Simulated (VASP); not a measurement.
# Si2SnSe6 (Fm-3m) in VASP: single point with PBE

Aim: the single point of Si2SnSe6 with PBE.

Program: VASP 6.6.1. These are calculated values, not measurements. Logs are shortened: lines on timing, memory, paths and dates and some standing lists are left out, and cuts for length are marked.

**1. The cell of the first run**

The structure is cubic, space group Fm-3m (No. 225). The conventional cell has a = 9.765 Å, b = 9.765 Å, c = 9.765 Å, α = 90.00°, β = 90.00°, γ = 90.00°. Si (site symmetry -43m) has 6 Se at 2.44 Å within 3.2 Å. Within 4.5 Å of Sn (site symmetry m-3m) lie 12 Se at 3.45 Å and 8 Si at 4.23 Å. Se (site symmetry mmm) has 2 Si at 2.44 Å within 3.2 Å.

**2. Single point, PBE**

POSCAR reads:

```
Si2SnSe6
1.0
    0.0000000000      4.8824106045      4.8824106045
    4.8824106045      0.0000000000      4.8824106045
    4.8824106045      4.8824106045      0.0000000000
Si Sn Se
2 1 6
Direct
    0.7500000000      0.7500000000      0.7500000000
    0.2500000000      0.2500000000      0.2500000000
    0.0000000000      0.0000000000      0.0000000000
    0.5000000000      0.0000000000      0.0000000000
    0.0000000000      0.5000000000      0.5000000000
    0.0000000000      0.5000000000      0.0000000000
    0.5000000000      0.0000000000      0.5000000000
    0.0000000000      0.0000000000      0.5000000000
    0.5000000000      0.5000000000      0.0000000000
```

INCAR.step1 reads:

```
ALGO     = Normal         # electronic algorithm
EDIFF    = 1E-6           # SCF threshold, eV
ENCUT    = 520            # plane-wave cutoff, eV
GGA      = PE             # functional
ISIF     = 2              # what is computed and relaxed
ISMEAR   = 0              # smearing method
LASPH    = True           # aspherical terms in the spheres
LCHARG   = True           # write CHGCAR
LREAL    = False          # projectors in reciprocal space
LWAVE    = False          # write WAVECAR
NBANDS   = 39             # bands
NELM     = 100            # most SCF steps
PREC     = Accurate       # precision mode
SIGMA    = 0.1            # smearing width, eV
```

KPOINTS.step1 reads:

```
k-points
0
Gamma
  8 8 8
```

INCAR.step2 reads:

```
ALGO     = Normal         # electronic algorithm
EDIFF    = 1E-6           # SCF threshold, eV
ENCUT    = 520            # plane-wave cutoff, eV
GGA      = PE             # functional
ICHARG   = 11             # starting density
ISIF     = 2              # what is computed and relaxed
ISMEAR   = -5             # smearing method
LASPH    = True           # aspherical terms in the spheres
LCHARG   = False          # write CHGCAR
LORBIT   = 11             # projections on sites
LREAL    = False          # projectors in reciprocal space
LWAVE    = False          # write WAVECAR
NEDOS    = 2001           # points of the DOS
NELM     = 100            # most SCF steps
PREC     = Accurate       # precision mode
SIGMA    = 0.1            # smearing width, eV
```

KPOINTS.step2 reads:

```
k-points
0
Gamma
  12 12 12
```

Potentials or basis: VASP PAW PBE potentials, release 64 (Si, Sn_d, Se).

Run with:

```console
cat potpaw_PBE.64/Si/POTCAR potpaw_PBE.64/Sn_d/POTCAR potpaw_PBE.64/Se/POTCAR > POTCAR
cp INCAR.step1 INCAR
cp KPOINTS.step1 KPOINTS
mpirun -np 1 vasp_std > vasp.out
cp INCAR.step2 INCAR
cp KPOINTS.step2 KPOINTS
mpirun -np 1 vasp_std > vasp.out
```

OUTCAR:

```text
EDIFF = 1E-6
   ENCUT = 520
   GGA = PE
   ICHARG = 11
   ISIF = 2
   ISMEAR = -5
   LASPH = True
   LORBIT = 11
   LREAL = False
   NELM = 100
   PREC = Accurate

 ion  position               nearest neighbor table
   1  0.750  0.750  0.750-   4 2.44   5 2.44   6 2.44   7 2.44   8 2.44   9 2.44
   2  0.250  0.250  0.250-   4 2.44   5 2.44   6 2.44   7 2.44   8 2.44   9 2.44
   3  0.000  0.000  0.000-
   4  0.500  0.000  0.000-   1 2.44   2 2.44
   5  0.000  0.500  0.500-   1 2.44   2 2.44
   6  0.000  0.500  0.000-   1 2.44   2 2.44
   7  0.500  0.000  0.500-   1 2.44   2 2.44
   8  0.000  0.000  0.500-   1 2.44   2 2.44
   9  0.500  0.500  0.000-   1 2.44   2 2.44

  LATTYP: Found a face centered cubic cell.
 ALAT       =     9.7648212090

  Lattice vectors:

 A1 = (   0.0000000000,   4.8824106045,   4.8824106045)
 A2 = (   4.8824106045,   0.0000000000,   4.8824106045)
 A3 = (   4.8824106045,   4.8824106045,   0.0000000000)

Analysis of symmetry for initial positions (statically):
=====================================================================
 Subroutine PRICEL returns:
 Original cell was already a primitive cell.

 Routine SETGRP: Setting up the symmetry group for a
 face centered cubic supercell.

 Subroutine GETGRP returns: Found 48 space group operations
 (whereof 48 operations were pure point group operations)
 out of a pool of 48 trial point group operations.

The static configuration has the point symmetry O_h .

Analysis of symmetry for dynamics (positions and initial velocities):
=====================================================================
 Subroutine PRICEL returns:
 Original cell was already a primitive cell.

 Routine SETGRP: Setting up the symmetry group for a
 face centered cubic supercell.

 Subroutine GETGRP returns: Found 48 space group operations
 (whereof 48 operations were pure point group operations)
 out of a pool of 48 trial point group operations.

The dynamic configuration has the point symmetry O_h .

 Subroutine INISYM returns: Found 48 space group operations
 (whereof 48 operations are pure point group operations),
 and found     1 'primitive' translations

[... 126 lines left out ...]
   EFERMI_NEDOS =   21; number of points for ismear=-14 and -15
   IALGO  =     38    algorithm
   IMIX   =      4    mixing-type and parameters
     AMIX     =   0.40;   BMIX     =  1.00
     AMIX_MAG =   1.60;   BMIX_MAG =  1.00
  volume/ion in A,a.u.               =      25.86       174.54
  Fermi-wavevector in a.u.,A,eV,Ry     =   1.030164  1.946728 14.439028  1.061239
  Thomas-Fermi vector in A             =   2.164249
   LORBIT       =     11    0 simple, 1 ext, 2 COOP (PROOUT), +10 PAW based schemes
   GGA     = PE    functional components
   LHFCALC =     F    Hartree Fock is set to
   AEXX    =    0.0000 exact exchange contribution
   IVDW    =     0    specifies the selected vdW correction
   LEPSILON=     F    determine dielectric tensor
   LRPA    =     F    only Hartree local field effects (RPA)
 non-spin polarized calculation
 Fermi weights with tetrahedron method with Bloechl corrections
  energy-cutoff  :      520.00
  volume of cell :      232.77
 maximum number of plane-waves:      6314
 NGX is ok and might be reduce to    54

 number of electron      58.0000005 magnetization

 Free energy of the ion-electron system (eV)
  ---------------------------------------------------
  ext. energy  EPLUGINS =         0.00000000
  ---------------------------------------------------
  free energy    TOTEN  =       -33.80831735 eV

  energy without entropy =      -33.80831735  energy(sigma->0) =      -33.80831735

 E-fermi :   3.4236     XC(G=0):  -9.0161

 val. band max:        3.4146144504   @ k =  -0.1667   0.2500   0.0833
 cond. band min:       3.3531722399   @ k =   0.3333   0.2500   0.0833
 fundamental gap:     -0.0614422105
 Fermi energy:         3.4235732914

 k-point     1 :       0.0000    0.0000    0.0000
  band No.  band energies     occupation
      1     -18.4905      2.00000
      2     -18.4904      2.00000
      3     -18.4904      2.00000
      4     -18.4891      2.00000
      5     -18.4891      2.00000
      6     -11.2296      2.00000
[... 877 lines left out ...]
     33       5.0595      0.00000
     34       5.9933      0.00000

 [... further k-points ...]

------------------------ aborting loop because EDIFF is reached ----------------------------------------

  FORCE on cell =-STRESS in cart. coord.  units (eV):
  Direction    XX          YY          ZZ          XY          YZ          ZX
  --------------------------------------------------------------------------------------
  -------------------------------------------------------------------------------------
  Total        0.0905391      0.0905391      0.0905391     -0.0000000     -0.0000000     -0.0000000
  in kB        0.6231804      0.6231804      0.6231804     -0.0000000     -0.0000000     -0.0000000
  external PRESSURE =       0.6231804 kB  Pullay stress =       0.0000000 kB

 VOLUME and BASIS-vectors are now :
 -----------------------------------------------------------------------------
  energy-cutoff  :      520.00
  volume of cell :      232.77
      direct lattice vectors                 reciprocal lattice vectors
     0.000000000  4.882410605  4.882410605    -0.102408429  0.102408429  0.102408429
     4.882410605  0.000000000  4.882410605     0.102408429 -0.102408429  0.102408429
     4.882410605  4.882410605  0.000000000     0.102408429  0.102408429 -0.102408429

 POSITION                                       TOTAL-FORCE (eV/Angst)
 -----------------------------------------------------------------------------------
      7.32362      7.32362      7.32362         0.000000      0.000000      0.000000
      2.44121      2.44121      2.44121        -0.000000     -0.000000      0.000000
      0.00000      0.00000      0.00000        -0.000000     -0.000000     -0.000000
      0.00000      2.44121      2.44121        -0.000000     -0.000000     -0.000000
      4.88241      2.44121      2.44121        -0.000000     -0.000000     -0.000000
      2.44121      0.00000      2.44121        -0.000000     -0.000000     -0.000000
      2.44121      4.88241      2.44121        -0.000000     -0.000000     -0.000000
      2.44121      2.44121      0.00000        -0.000000     -0.000000     -0.000000
      2.44121      2.44121      4.88241        -0.000000     -0.000000     -0.000000
 -----------------------------------------------------------------------------------
    total drift:                                0.000000      0.000000     -0.000000

  FREE ENERGIE OF THE ION-ELECTRON SYSTEM (eV)
  ---------------------------------------------------
  free  energy   TOTEN  =       -33.8083173468 eV

  energy  without entropy=      -33.8083173468  energy(sigma->0) =      -33.80831735

 total charge

# of ion       s       p       d       tot
------------------------------------------
    1        0.783   0.704   0.000   1.487
    2        0.783   0.704   0.000   1.487
    3        1.394   0.486   9.962  11.843
    4        1.485   2.265   0.035   3.785
    5        1.485   2.265   0.035   3.785
    6        1.485   2.265   0.035   3.785
    7        1.485   2.265   0.035   3.785
    8        1.485   2.265   0.035   3.785
    9        1.485   2.265   0.035   3.785
--------------------------------------------------
tot         11.872  15.484  10.171  37.526
```

OUTCAR.step1:

```text
EDIFF = 1E-6
   ENCUT = 520
   GGA = PE
   ISIF = 2
[... 1258 lines left out ...]
      2.44121      0.00000      2.44121        -0.000000      0.000000     -0.000000
      2.44121      4.88241      2.44121        -0.000000      0.000000     -0.000000
      2.44121      2.44121      0.00000        -0.000000      0.000000     -0.000000
      2.44121      2.44121      4.88241        -0.000000      0.000000     -0.000000
 -----------------------------------------------------------------------------------
    total drift:                                0.000000      0.000000     -0.000000

  FREE ENERGIE OF THE ION-ELECTRON SYSTEM (eV)
  ---------------------------------------------------
  free  energy   TOTEN  =       -33.8194107033 eV

  energy  without entropy=      -33.7955904233  energy(sigma->0) =      -33.80750056
```

It took 12 min on 1 thread of Intel Xeon 6975P-C (Granite Rapids), shared host; peak memory 0.71 GiB.

What came out:

```
Valence electrons inside the program's atomic spheres : Si 1.49; Sn 11.84; Se 3.79
```

Caveat: spin-orbit coupling is left out, which moves the levels of the heavy elements.
